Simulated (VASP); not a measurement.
Input of a VASP 6.6.1 run:

INCAR

```
PREC = Accurate ; ENCUT = 520
EDIFF = 1E-6 ; ISMEAR = 0
SIGMA = 0.1 ; LREAL = Auto
LASPH = True ; NELM = 100
ALGO = Normal ; ISIF = 2
LWAVE = False ; LCHARG = False
LDIPOL = True ; IDIPOL = 3
DIPOL = 0.5 0.5 0.459 ; GGA = PE
IVDW = 12 ; NBANDS = 126
KPAR = 2
```

The input KPOINTS:

```
Automatic mesh
0
Gamma
  4 4 1
```

Contents of POSCAR:

```
Ru
1.0
    5.3951895498      0.0000000000      0.0000000000
   -2.6975947749      4.6723712083      0.0000000000
    0.0000000000      0.0000000000     24.3987269960
Ru
16
Direct
    0.3333333333      0.1666666667      0.3278859590
    0.3333333333      0.6666666667      0.3278859590
    0.8333333333      0.1666666667      0.3278859590
    0.8333333333      0.6666666667      0.3278859590
    0.1666666667      0.3333333333      0.4153048231
    0.1666666667      0.8333333333      0.4153048231
    0.6666666667      0.3333333333      0.4153048231
    0.6666666667      0.8333333333      0.4153048231
    0.3329718009      0.1665249612      0.5034686538
    0.3332752563      0.6666430535      0.5031929089
    0.8335153550      0.1663034213      0.5032298577
    0.8334776014      0.6672316283      0.5032176839
    0.1673867600      0.3343843282      0.5878679703
    0.1673309228      0.8330504674      0.5878661729
    0.6670519083      0.3335486909      0.5882203636
    0.6648964263      0.8324639891      0.5879451482
```

Potentials or basis: VASP PAW PBE potentials, release 64 (Ru_pv).

The run is started by

```bash
$ cat potpaw_PBE.64/Ru_pv/POTCAR > POTCAR
$ mpirun -np 2 vasp_std > vasp.out
```

Q: Predict the dispersion energy per atom.

A: -0.461 eV.

Q: Predict the largest force.

A: 0.623 eV/Å.

Q: Estimate the band gap on the k mesh.

A: Zero (bands 112 and 113 overlap by 1.24 eV).

Forces in eV/Å, atoms in the order of the input:
```
Ru  -0.007 -0.004  0.611
Ru  -0.002 -0.001  0.605
Ru   0.007 -0.002  0.602
Ru   0.002  0.007  0.602
Ru   0.009 -0.011 -0.623
Ru  -0.005  0.014 -0.622
Ru  -0.008 -0.005 -0.582
Ru   0.002  0.003 -0.623
Ru   0.054  0.029 -0.074
Ru   0.004  0.004 -0.008
Ru  -0.054  0.028  0.010
Ru   0.000 -0.060  0.014
Ru  -0.007 -0.020  0.060
Ru  -0.019  0.004  0.059
Ru  -0.005 -0.003 -0.062
Ru   0.030  0.017  0.031
```

Run time: the PBE+D3(BJ) single point behind this (16 atoms in its input) took 11 min (wall time) on 2 MPI ranks of AMD EPYC 9R45 (Zen 5). The host was shared, so the time is rough.
